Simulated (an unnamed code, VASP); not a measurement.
# CdTe in VASP and in the unnamed code

INCAR

```
  PREC = Accurate
  ENCUT = 400
  EDIFF = 1E-6
  ISMEAR = 0
  SIGMA = 0.05
  LREAL = F
  LASPH = T
  NELM = 120
  ALGO = Normal
  ISIF = 2
  LWAVE = F
  LCHARG = T
  LDIPOL = T
  IDIPOL = 3
  DIPOL = 0.5 0.5 0.390
  GGA = PE
  IVDW = 12
  LELF = T
  LVHAR = T
  LVACPOTAV = T
  NBANDS = 26
  GGA_COMPAT = F
  NELMDL = -8
```

The input KPOINTS:

```
regular mesh
0
Gamma
  6 6 1
```

File POSCAR:

```
CdTe
1.0
    4.6795476115      0.0000000000      0.0000000000
   -2.3397738057      4.0526071098      0.0000000000
    0.0000000000      0.0000000000     18.5598975116
Cd Te
2 2
Direct
    0.3333333333      0.6666666667      0.2710116666
    0.0000000000      1.6666666667      0.5366353723
    0.6666666667      0.3333333333      0.2424582354
    0.3333333333      1.3333333333      0.5080819412
```

Input for the unnamed code:

```yaml
crystal:
  lattice:
    - [4.6795460501, 0.0, 0.0]
    - [-2.339773025, 4.0526057576, 0.0]
    - [0.0, 0.0, 18.5599064158]
  atoms:
    - { symbol: Cd, position: [0.3333333333, 0.6666666667, 0.2710117764] }
    - { symbol: Te, position: [0.6666666667, 0.3333333333, 0.2424581191] }
    - { symbol: Cd, position: [0.0, 1.6666666667, 0.5366355946] }
    - { symbol: Te, position: [0.3333333333, 1.3333333333, 0.5080819373] }
basis:
  ecutwfc: 420
kpoints:
  mp_grid: { grid: [6, 6, 1] }
hamiltonian:
  xc: pbe
  pseudopotentials: { kind: paw, paw: { folder: soft_1 } }
  dispersion: d3bj
scf:
  occupations: { method: gaussian, width: 0.05 }
output:
  forces: true
  eigenvalues: true
efield:
  axis: 3
  dipole_correction: true
  ramp_width: 0.04
```

Alike in both runs: task single point; functional PBE; dispersion D3(BJ); k mesh 6 × 6 × 1; occupations gaussian, width 0.05 eV; no spin polarisation.

```csv
,VASP,unnamed code
version,VASP 6.6.1,unnamed code
potentials or method,"VASP PAW PBE potentials, release 64 (Cd, Te)","scalar-relativistic, plane waves, PAW"
plane-wave cutoff (eV),400,420
valence electrons in the cell,36,72
```

VASP gave:

```
gap on the k mesh at the Fermi level (eV) : 0.52
least direct gap on the mesh (eV)         : 0.52
rms of the force components (eV/Å)        : 0.041
```

Q: Estimate the unnamed code's values.

A: gap on the k mesh at the Fermi level (eV): 0.54; least direct gap on the mesh (eV): 0.54; rms of the force components (eV/Å): 0.040.

VASP's potentials hold 36 valence electrons a cell and the unnamed code's 72, so a difference there can come from the potentials and not from the codes.

Spin-orbit coupling is off throughout.

Run times:

|  | VASP | unnamed code |
| --- | --- | --- |
| wall time | not given | 26 s |
| run on | 1 core | 1 thread |
| processor | AMD EPYC 7R13 | Arm Neoverse V2 |
| launch command | `mpirun -np 1 vasp_std > vasp.out` | `dft run input.yaml --threads 1 --pin off --max-ram 3072MiB --backend cpu --events-out ev --progress --plain --runs-dir out` |

Each run was timed once on a host shared with other jobs, which can slow it. A run may also have computed things that aren't shown. The unnamed code was a development build. These times show the scale of the cost.
